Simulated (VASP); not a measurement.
Set up this calculation in VASP 6.6.1, as the native input.

```yaml
Task: single point
Functional: PBEsol
Potentials_or_basis: VASP PAW PBE potentials, release 64 (Al)
Cutoff: 400 eV
k_mesh: 15 × 15 × 1
Occupations: methfessel-paxton, width 0.1 eV
Spin: no spin polarisation
Dipole_correction: yes
Further_INCAR_settings: ALGO = Normal; EDIFF = 1e-06; NBANDS = 14; NELMDL = -8
```

The structure of Al lies in POSCAR:

```
Al
1.0
    2.9261087288      0.0000000000      0.0000000000
   -1.4630543644      2.5340844934      0.0000000000
    0.0000000000      0.0000000000     28.5040166499
Al
4
Direct
    0.6666666667      0.3333333333      0.5408266165
    0.3333333333      0.6666666667      0.6180441966
    1.0000000000      0.0000000000      0.6947139385
    0.6666666667      0.3333333333      0.7729305199
```

One way to write it, as run:

INCAR

```
PREC     = Accurate       # precision mode
ENCUT    = 400            # plane-wave cutoff, eV
EDIFF    = 1E-6           # SCF threshold, eV
ISMEAR   = 1              # smearing method
SIGMA    = 0.1            # smearing width, eV
LREAL    = False          # projectors in reciprocal space
LASPH    = True           # aspherical terms in the spheres
NELM     = 120            # most SCF steps
ALGO     = Normal         # electronic algorithm
ISIF     = 2              # what is computed and relaxed
LWAVE    = False          # write WAVECAR
LCHARG   = False          # write CHGCAR
LDIPOL   = True         
IDIPOL   = 3            
DIPOL    = 0.5 0.5 0.657
GGA      = PS             # functional
NBANDS   = 14             # bands
GGA_COMPAT= False        
NELMDL   = -8
```

KPOINTS

```
regular mesh
0
Gamma
  15 15 1
```

Potentials or basis: VASP PAW PBE potentials, release 64 (Al).

Launch:

```sh
$ cat potpaw_PBE.64/Al/POTCAR > POTCAR
$ mpirun -np 1 vasp_std > vasp.out
```

Results of the run:

* Largest force: 0.205 eV/Å
* Band gap on the k mesh: zero (bands 6 and 7 overlap by 1.99 eV)

Caveat: the PAW data sets were made with another functional, which shifts forces and pressure a little.

Run time: 100 s on 1 thread of Intel Xeon 8481C, with other jobs on the host, peak memory 0.26 GiB.
